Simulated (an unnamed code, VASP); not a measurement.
One calculation of ZrC, two programs

```
Zr C
1.0
     0.00000    2.33456    2.33456
     2.33456    0.00000    2.33456
     2.33456    2.33456    0.00000
Zr C
1 1
Direct
  0.00000 0.00000 0.00000
  0.50000 0.50000 0.50000
```

Alike in both runs: functional PBEsol; k mesh 16 × 16 × 16; occupations gaussian, width 0.1 eV; no spin polarisation.

The unnamed code relaxed the structure, and its values are those at the end. VASP's run is a single point on that final structure, the one shown.

```csv
,VASP,unnamed code
version,VASP 6.6.1,unnamed code
potentials or method,"VASP PAW PBE potentials, release 64 (Zr_sv, C)","scalar-relativistic, plane waves, PAW"
plane-wave cutoff (eV),600,420
valence electrons in the cell,16,16
```

|  | VASP | unnamed code | unnamed code less VASP |
| --- | --- | --- | --- |
| gap on the k mesh at the Fermi level (eV) | none | none | - |
| pressure (GPa) | 0.3 | 0.0 | -0.30 |

VASP's potentials were made for PBE, not for PBEsol. A gap of «none» marks a metal or a gap that the smearing closes. With one functional, cell and mesh, what is left measures potentials, basis and numerics.

Time and hardware:

- unnamed code: 7.7 s of wall time on 1 thread of an Arm Neoverse V1, started by `dft run input.yaml --threads 1 --pin off --max-ram 2560MiB --backend cpu --events-out ev --progress --plain --runs-dir out`.

Each run was timed once on a shared host, so it is rough. The unnamed code's time covers its whole relaxation, of 2 steps. The unnamed code was a development build. These times show the scale of the cost.
